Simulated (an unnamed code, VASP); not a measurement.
## Pt: VASP beside the unnamed code

```
Pt
1.0
     2.80116    0.00000    0.00000
    -1.40058    2.42587    0.00000
     0.00000    0.00000    9.40297
Pt
4
Direct
  0.00000 0.00000 0.00000
  0.00000 0.00000 0.50000
  0.33333 0.66667 0.25000
  0.66667 0.33333 0.75000
```

Alike in both runs: task single point; functional r2SCAN; k mesh 15 × 15 × 4; occupations fermi-dirac, width 0.1 eV; no spin polarisation.

|  | VASP | unnamed code |
| --- | --- | --- |
| version | VASP 6.6.1 | unnamed code |
| potentials or method | VASP PAW PBE potentials, release 64 (Pt) | plane waves (500 eV) with PAW, scalar-relativistic |
| plane-wave cutoff (eV) | 550 | 500 |
| valence electrons in the cell | 40 | 72 |

|  | VASP | unnamed code | unnamed code less VASP |
| --- | --- | --- | --- |
| pressure (GPa) | -8.9 | -9.4 | -0.52 |
| traceless stress, the component that is largest in VASP (GPa) | 0.47 | 0.57 | +0.105 |

VASP's potentials were made for PBE, not for r2SCAN. With one functional, cell and mesh, what is left measures potentials, basis and numerics. VASP's potentials hold 40 valence electrons a cell and the unnamed code's 72, so a difference there can come from the potentials and not from the codes.

Neither program's run includes spin-orbit coupling.

Cost of the runs:

- unnamed code: 32 s of wall time on 1 thread of an Intel Xeon Platinum 8259CL (Skylake/Cascade Lake), started by `dft run input.yaml --threads 1 --pin off --max-ram 3584MiB --backend cpu --events-out ev --progress --plain --runs-dir out`.

Each run was timed once on a host shared with other jobs, which can slow it. A time includes anything else that the run computed. The unnamed code was a development build. These times show the scale of the cost.
